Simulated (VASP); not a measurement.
# Au (P6_3/mmc) in VASP: a series of runs

Au is run at these levels: PBEsol; tasks: single point.

Program: VASP 6.6.1. These are calculated values, not measurements. Logs are shortened: lines on timing, memory, paths and dates and some standing lists are left out, and cuts for length are marked.

## (1) The cell of the first run

Symmetry: P6_3/mmc, No. 194, hexagonal system. Conventional cell: a = 2.813 Å, b = 2.813 Å, c = 4.807 Å, α = 90.00°, β = 90.00°, γ = 120.00°. Au (site symmetry -6m2) has 12 Au at 2.81 to 2.90 Å within 3.7 Å.

This isn't the form of Au at room conditions, which is fcc.

## (2) Single point, PBEsol (strain -0.030 along x and y, -0.015 along z)

File INCAR:

```
SYSTEM = Au
PREC     = Accurate       ! precision mode
ENCUT    = 520            ! plane-wave cutoff, eV
EDIFF    = 1E-7           ! SCF threshold, eV
ISMEAR   = 0              ! smearing method
SIGMA    = 0.15           ! smearing width, eV
LREAL    = .False.        ! projectors in reciprocal space
LASPH    = .True.         ! aspherical terms in the spheres
NELM     = 60             ! most SCF steps
ALGO     = Normal         ! electronic algorithm
ISIF     = 2              ! what is computed and relaxed
LWAVE    = .False.        ! write WAVECAR
LCHARG   = .False.        ! write CHGCAR
GGA      = PS             ! functional
NBANDS   = 18             ! bands
```

File KPOINTS:

```
regular mesh
0
Gamma
  18 18 10
  0 0 0
```

File POSCAR:

```
Au
1.0
    2.8129984581      0.0000000000      0.0000000000
   -1.4064992291      2.4361281255      0.0000000000
    0.0000000000      0.0000000000      4.8068000000
Au
2
Direct
    0.3333333333      0.6666666667      0.7500000000
    0.6666666667      0.3333333333      0.2500000000
```

Potentials or basis: VASP PAW PBE potentials, release 64 (Au).

Run with:

```bash
> cat potpaw_PBE.64/Au/POTCAR > POTCAR
> mpirun -np 1 vasp_std > vasp.out
```

OUTCAR:

```text
SYSTEM = Au
   PREC = Accurate
   ENCUT = 520
   EDIFF = 1E-7
   ISMEAR = 0
   LREAL = .False.
   LASPH = .True.
   NELM = 60
   ISIF = 2
   GGA = PS

 ion  position               nearest neighbor table
   1  0.333  0.667  0.750-   2 2.90   2 2.90   2 2.90   2 2.90   2 2.90   2 2.90
   2  0.667  0.333  0.250-   1 2.90   1 2.90   1 2.90   1 2.90   1 2.90   1 2.90

  LATTYP: Found a hexagonal cell.
 ALAT       =     2.8129984581
 C/A-ratio  =     1.7087815979

  Lattice vectors:

 A1 = (   2.8129984581,   0.0000000000,   0.0000000000)
 A2 = (  -1.4064992291,   2.4361281255,   0.0000000000)
 A3 = (   0.0000000000,   0.0000000000,   4.8068000000)

Analysis of symmetry for initial positions (statically):
=====================================================================
 Subroutine PRICEL returns:
 Original cell was already a primitive cell.

 Routine SETGRP: Setting up the symmetry group for a
 hexagonal supercell.

 Subroutine GETGRP returns: Found 24 space group operations
 (whereof 12 operations were pure point group operations)
 out of a pool of 24 trial point group operations.

The static configuration has the point symmetry D_3d.
 The point group associated with its full space group is D_6h.

Analysis of symmetry for dynamics (positions and initial velocities):
=====================================================================
 Subroutine PRICEL returns:
 Original cell was already a primitive cell.

 Routine SETGRP: Setting up the symmetry group for a
 hexagonal supercell.

 Subroutine GETGRP returns: Found 24 space group operations
 (whereof 12 operations were pure point group operations)
 out of a pool of 24 trial point group operations.

The dynamic configuration has the point symmetry D_3d.
 The point group associated with its full space group is D_6h.

 Subroutine INISYM returns: Found 24 space group operations
 (whereof 12 operations are pure point group operations),
 and found     1 'primitive' translations

----------------------------------------------------------------------------------------

                                     Primitive cell

  volume of cell :      32.9402

  direct lattice vectors                    reciprocal lattice vectors
     2.812998458  0.000000000  0.000000000     0.355492552  0.205243720  0.000000000
    -1.406499229  2.436128125  0.000000000     0.000000000  0.410487441  0.000000000
     0.000000000  0.000000000  4.806800000     0.000000000  0.000000000  0.208038612

  length of vectors
     2.812998458  2.812998458  4.806800000     0.410487441  0.410487441  0.208038612

  position of ions in fractional coordinates (direct lattice)
     0.333333333  0.666666667  0.750000000
     0.666666667  0.333333333  0.250000000

  ion indices of the primitive-cell ions
   primitive index   ion index
                 1           1
                 2           2

----------------------------------------------------------------------------------------

 KPOINTS: regular mesh

Automatic generation of k-mesh.
 Grid dimensions read from file:
 generate k-points for:   18   18   10

 Generating k-lattice:

  Cartesian coordinates                     Fractional coordinates (reciprocal lattice)
     0.019749586  0.011402429  0.000000000     0.055555556 -0.000000000  0.000000000
     0.000000000  0.022804858  0.000000000     0.000000000  0.055555556  0.000000000
     0.000000000  0.000000000  0.020803861     0.000000000  0.000000000  0.100000000

  Length of vectors
     0.022804858  0.022804858  0.020803861

  Shift w.r.t. Gamma in fractional coordinates (k-lattice)
     0.000000000  0.000000000  0.000000000

 Subroutine IBZKPT returns following result:
 ===========================================

 Found    222 irreducible k-points:

 Following reciprocal coordinates:
            Coordinates               Weight
  0.000000  0.000000  0.000000      1.000000
  0.055556 -0.000000  0.000000      6.000000
  0.111111 -0.000000  0.000000      6.000000
  0.166667  0.000000  0.000000      6.000000
  0.222222 -0.000000  0.000000      6.000000
  0.277778  0.000000  0.000000      6.000000
[... 16 lines left out ...]
  0.333333  0.111111  0.000000     12.000000
  0.388889  0.111111  0.000000     12.000000
 [... further k-points ...]
   k-points           NKPTS =    222   k-points in BZ     NKDIM =    222   number of bands    NBANDS=     18
   number of dos      NEDOS =    301   number of ions     NIONS =      2
   total plane-waves  NPLWV =  20736
   dimension x,y,z NGX =    24 NGY =   24 NGZ =   36
   dimension x,y,z NGXF=    48 NGYF=   48 NGZF=   72
   ions per type =               2
   NGX,Y,Z   is equivalent  to a cutoff of  14.18, 14.18, 12.45 a.u.
   NGXF,Y,Z  is equivalent  to a cutoff of  28.37, 28.37, 24.90 a.u.
 SYSTEM =  Au
   PREC   = accura    normal or accurate (medium, high low for compatibility)
   ISTART =      0    job   : 0-new  1-cont  2-samecut
   ICHARG =      2    charge: 1-file 2-atom 10-const
   ISPIN  =      1    spin polarized calculation?
   LNONCOLLINEAR =      F non collinear calculations
   LSORBIT =      F    spin-orbit coupling
   LASPH  =      T    aspherical Exc in radial PAW
   ENCUT  =  520.0 eV  38.22 Ry    6.18 a.u.   5.23  5.23  8.94*2*pi/ulx,y,z
   NELM   =     60;   NELMIN=  2; NELMDL= -5     # of ELM steps
   EDIFF  = 0.1E-06   stopping-criterion for ELM
   LREAL  =      F    real-space projection
   EDIFFG = 0.1E-05   stopping-criterion for IOM
   NSW    =      0    number of steps for IOM
   IBRION =     -1    ionic relax: 0-MD 1-quasi-New 2-CG
   NFREE  =      0    steps in history (QN), initial steepest desc. (CG)
   ISIF   =      2    stress and relaxation
   ISYM   =      2    0-nonsym 1-usesym 2-fastsym
   POTIM  = 0.5000    time-step for ionic-motion
   TEBEG  =    0.0;   TEEND  =   0.0 temperature during run
   PSTRESS=    0.0 pullay stress
   NELECT =      22.0000    total number of electrons
   NUPDOWN=      -1.0000    fix difference up-down
   EMIN   =  10.00;   EMAX   =-10.00  energy-range for DOS
   EFERMI =   0.00;   METHOD = LEGACY
   ISMEAR =     0;   SIGMA  =   0.15  broadening in eV -4-tet -1-fermi 0-gaus
   EFERMI_NEDOS =   21; number of points for ismear=-14 and -15
   IALGO  =     38    algorithm
   IMIX   =      4    mixing-type and parameters
     AMIX     =   0.40;   BMIX     =  1.00
     AMIX_MAG =   1.60;   BMIX_MAG =  1.00
  volume/ion in A,a.u.               =      16.47       111.15
  Fermi-wavevector in a.u.,A,eV,Ry     =   1.431003  2.704203 27.861591  2.047769
  Thomas-Fermi vector in A             =   2.550787
   LORBIT       =      0    0 simple, 1 ext, 2 COOP (PROOUT), +10 PAW based schemes
   GGA     = PS    functional components
   LHFCALC =     F    Hartree Fock is set to
   AEXX    =    0.0000 exact exchange contribution
   IVDW    =     0    specifies the selected vdW correction
   LEPSILON=     F    determine dielectric tensor
   LRPA    =     F    only Hartree local field effects (RPA)
 non-spin polarized calculation
 Gauss-broadening in eV      SIGMA  =   0.15
  energy-cutoff  :      520.00
  volume of cell :       32.94
 maximum number of plane-waves:       906
 NGX is ok and might be reduce to    24

 number of electron      22.0000000 magnetization

 Free energy of the ion-electron system (eV)
  ---------------------------------------------------
  ext. energy  EPLUGINS =         0.00000000
  ---------------------------------------------------
  free energy    TOTEN  =        -7.80891010 eV

  energy without entropy =       -7.79916264  energy(sigma->0) =       -7.80403637

 E-fermi :   9.8513     XC(G=0): -13.0869

 val. band max:        9.8474706728   @ k =   0.4444   0.0556   0.2000
 cond. band min:       9.8565738616   @ k =   0.3889   0.1111   0.1000
 fundamental gap:      0.0091031888
 Fermi energy:         9.8513021183

 k-point     1 :       0.0000    0.0000    0.0000
  band No.  band energies     occupation
      1      -0.4343      2.00000
      2       2.0465      2.00000
      3       4.6862      2.00000
      4       5.0797      2.00000
      5       5.0797      2.00000
      6       5.3922      2.00000
[... 10 lines left out ...]
     17      28.9716      0.00000
     18      28.9716      0.00000

 k-point     2 :       0.0556   -0.0000    0.0000
  band No.  band energies     occupation
      1      -0.3308      2.00000
      2       2.1358      2.00000
      3       4.6725      2.00000
      4       5.0845      2.00000
      5       5.1512      2.00000
      6       5.3509      2.00000
[... 10 lines left out ...]
     17      28.3476      0.00000
     18      28.3915      0.00000

 k-point     3 :       0.1111   -0.0000    0.0000
  band No.  band energies     occupation
      1      -0.0273      2.00000
      2       2.3872      2.00000
      3       4.5950      2.00000
      4       5.1186      2.00000
      5       5.2795      2.00000
      6       5.3617      2.00000
[... 10 lines left out ...]
     17      27.2111      0.00000
     18      28.0207      0.00000

 k-point     4 :       0.1667    0.0000    0.0000
  band No.  band energies     occupation
      1       0.4526      2.00000
      2       2.7373      2.00000
      3       4.4734      2.00000
      4       5.0094      2.00000
      5       5.2666      2.00000
      6       5.4454      2.00000
[... 375 lines left out ...]
      4       4.6120      2.00000
      5       5.1032      2.00000
      6       5.1140      2.00000
[... 10 lines left out ...]
     17      23.8390      0.00000
     18      25.7217      0.00000

 k-point    23 :       0.3333    0.1111    0.0000
  band No.  band energies     occupation
      1       2.8140      2.00000
      2       3.0604      2.00000
      3       3.4861      2.00000
      4       5.0048      2.00000
      5       5.0491      2.00000
      6       5.4061      2.00000
[... 10 lines left out ...]
     17      22.9263      0.00000
     18      25.0490      0.00000

 k-point    24 :       0.3889    0.1111    0.0000
  band No.  band energies     occupation
      1       2.9011      2.00000
      2       2.9648      2.00000
      3       3.3249      2.00000
      4       5.0572      2.00000
      5       5.2848      2.00000
      6       5.3915      2.00000
[... 10 lines left out ...]
     17      22.1296      0.00000
     18      24.6421      0.00000

 [... further k-points ...]

------------------------ aborting loop because EDIFF is reached ----------------------------------------

  FORCE on cell =-STRESS in cart. coord.  units (eV):
  Direction    XX          YY          ZZ          XY          YZ          ZX
  --------------------------------------------------------------------------------------
  -------------------------------------------------------------------------------------
  Total        1.4274660      1.4274660      0.9775949     -0.0000000     -0.0000000      0.0000000
  in kB       69.4305639     69.4305639     47.5492670     -0.0000000     -0.0000000      0.0000000
  external PRESSURE =      62.1367982 kB  Pullay stress =       0.0000000 kB

 VOLUME and BASIS-vectors are now :
 -----------------------------------------------------------------------------
  energy-cutoff  :      520.00
  volume of cell :       32.94
      direct lattice vectors                 reciprocal lattice vectors
     2.812998458  0.000000000  0.000000000     0.355492552  0.205243720  0.000000000
    -1.406499229  2.436128125  0.000000000     0.000000000  0.410487441  0.000000000
     0.000000000  0.000000000  4.806800000     0.000000000  0.000000000  0.208038612

 POSITION                                       TOTAL-FORCE (eV/Angst)
 -----------------------------------------------------------------------------------
     -0.00000      1.62409      3.60510         0.000000     -0.000000      0.000000
      1.40650      0.81204      1.20170        -0.000000      0.000000      0.000000
 -----------------------------------------------------------------------------------
    total drift:                               -0.000000      0.000000     -0.000000

  FREE ENERGIE OF THE ION-ELECTRON SYSTEM (eV)
  ---------------------------------------------------
  free  energy   TOTEN  =        -7.8089100995 eV

  energy  without entropy=       -7.7991626408  energy(sigma->0) =       -7.80403637
```

Run time: 90 s. Hardware: 1 thread of AMD EPYC 7R13 (Zen 3), shared host; peak memory 0.2 GiB.

What came out:

- Free energy: -7.8089 eV
- Pressure: 6.2 GPa
- Band gap on the k mesh: zero (bands 11 and 12 overlap by 7.20 eV)

Caveat: the cell differs from its parent crystal (strain -0.030 along x and y, -0.015 along z); the cell stands under pressure; the PAW data sets were made with another functional, which shifts forces and pressure a little; spin-orbit coupling is left out, which moves the levels of the heavy elements.

## (3) Single point, PBEsol (strain -0.030 along x and y, +0.000 along z)

File INCAR:

```
ALGO     = Fast           # electronic algorithm
EDIFF    = 1E-6           # SCF threshold, eV
ENCUT    = 520            # plane-wave cutoff, eV
GGA      = PS             # functional
ISIF     = 2              # what is computed and relaxed
ISMEAR   = 0              # smearing method
LASPH    = T              # aspherical terms in the spheres
LCHARG   = F              # write CHGCAR
LREAL    = F              # projectors in reciprocal space
LWAVE    = F              # write WAVECAR
NBANDS   = 18             # bands
NELM     = 60             # most SCF steps
PREC     = Accurate       # precision mode
SIGMA    = 0.15           # smearing width, eV
```

File KPOINTS:

```
k-points
0
Gamma
  18 18 10
```

POSCAR, as its differences from that of step 2:

```diff
@@ -4,3 +4,3 @@
    -1.4064992291      2.4361281255      0.0000000000
-    0.0000000000      0.0000000000      4.8068000000
+    0.0000000000      0.0000000000      4.8800000000
 Au
```

Potentials or basis: VASP PAW PBE potentials, release 64 (Au).

Run with:

```bash
> cat potpaw_PBE.64/Au/POTCAR > POTCAR
> mpirun -np 1 vasp_std > vasp.out
```

Run time: 99 s. Hardware: 1 thread of AMD EPYC 7R13 (Zen 3), shared host; peak memory 0.2 GiB.

It converged, with:

```
Free energy            : -7.8186 eV
Pressure               : 3.5 GPa
Band gap on the k mesh : zero (bands 11 and 12 overlap by 7.11 eV)
```

Stress tensor (GPa, compression positive):
```
4.65 0.00 0.00
0.00 4.65 0.00
0.00 0.00 1.31
```

Levels at points of the mesh, in eV from the Fermi level:
```
           k point  band 7  band 8  band 9  band 10  band 11  band 12  band 13  band 14  band 15  band 16
(0.00, 0.00, 0.00)   -4.44   -3.48   -3.48    -2.22    -2.22    -1.55     2.33    14.70    15.09    16.74
(0.50, 0.00, 0.00)   -3.77   -2.06   -1.77    -1.61     0.41     1.76     5.57     7.12     7.32    10.74
(0.00, 0.00, 0.50)   -4.73   -4.73   -2.68    -2.68    -2.68    -2.68     9.98     9.98    15.03    15.03
(0.50, 0.00, 0.50)   -2.51   -2.51   -1.68    -1.68     0.37     0.37     4.15     4.15    12.79    12.79
```

Caveat: the cell differs from its parent crystal (strain -0.030 along x and y, +0.000 along z); the cell stands under pressure; the PAW data sets were made with another functional, which shifts forces and pressure a little; spin-orbit coupling is left out, which moves the levels of the heavy elements.

The gap in the log of VASP goes by the Fermi energy; the results here count the filled bands.